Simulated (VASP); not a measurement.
Here is a VASP 6.6.1 calculation.

INCAR

```
PREC = Accurate
ENCUT = 520
EDIFF = 1E-6
ISMEAR = 0
SIGMA = 0.02
LREAL = F
LASPH = T
NELM = 150
ALGO = Normal
ISIF = 2
LWAVE = F
LCHARG = T
ISPIN = 2
MAGMOM = 0 0 0 0.12 0.12 0 0 0 0 0 0 0.12 0.24
LORBIT = 11
LMAXMIX = 4
GGA = PE
IVDW = 12
LELF = T
LVHAR = T
NBANDS = 64
```

KPOINTS

```
Automatic mesh
0
Gamma
  2 2 1
```

File POSCAR:

```
Pt4S8Br
1.0
    7.1400000000      0.0000000000      0.0000000000
   -3.5700000000      6.1834210000      0.0000000000
    0.0000000000      0.0000000000     13.9000000000
Pt S Br
4 8 1
Direct
   -0.0221478989     -0.0036829127      0.1715381295
   -0.0201860811      0.4976617313      0.1731497122
    0.4804197814     -0.0036803252      0.1715166906
    0.4823796333      0.5027897987      0.1707744604
    0.3109320640      0.1598946603      0.2571238129
    0.1462017851      0.3318685563      0.0835187050
    0.3147766783      0.6653208636      0.2606384173
    0.1452258902      0.8285397355      0.0832181295
    0.8126442348      0.1633797860      0.2608469784
    0.6476628937      0.3319005774      0.0835115827
    0.8125084590      0.6653029124      0.2606459712
    0.6502181216      0.8384522095      0.0808087050
    0.2420395880      0.0214329576      0.4218451799
```

Potentials or basis: VASP PAW PBE potentials, release 64 (Pt, S, Br).

Run with:

```console
$ cat potpaw_PBE.64/Pt/POTCAR potpaw_PBE.64/S/POTCAR potpaw_PBE.64/Br/POTCAR > POTCAR
$ mpirun -np 1 vasp_std > vasp.out
```

Question: What does it give for the band gap on the k mesh?

Answer: 0.31 eV (least direct gap 0.34 eV).

Question: Predict the dispersion energy per atom.

Answer: -0.275 eV.

Question: Predict the site moments.

Answer: Pt +0.04, +0.01, +0.13 (each value once); S +0.11, +0.00, +0.01 (each value once); Br +0.27 μB.

Forces on the atoms (eV/Å):
```
Pt  -0.003 -0.001 -0.006
Pt   0.000 -0.001  0.002
Pt   0.003  0.000 -0.006
Pt   0.001  0.005 -0.005
S    0.001 -0.004 -0.033
S    0.001 -0.002  0.038
S   -0.001  0.000 -0.037
S    0.001  0.002  0.039
S    0.001  0.002 -0.038
S   -0.002 -0.003  0.038
S    0.001  0.001 -0.037
S   -0.001  0.006  0.041
Br  -0.001 -0.005  0.006
```

Caveat: the k points lie up to 0.51 Å⁻¹ apart; there is no dipole correction, which matters where the two faces differ; spin-orbit coupling is left out, which moves the levels of the heavy elements.

Time and hardware: the PBE+D3(BJ) single point behind this (13 atoms in its input) took 9.4 min (wall time) on one MPI rank of Intel Xeon Platinum 8488C (Sapphire Rapids). The host was shared with other jobs.
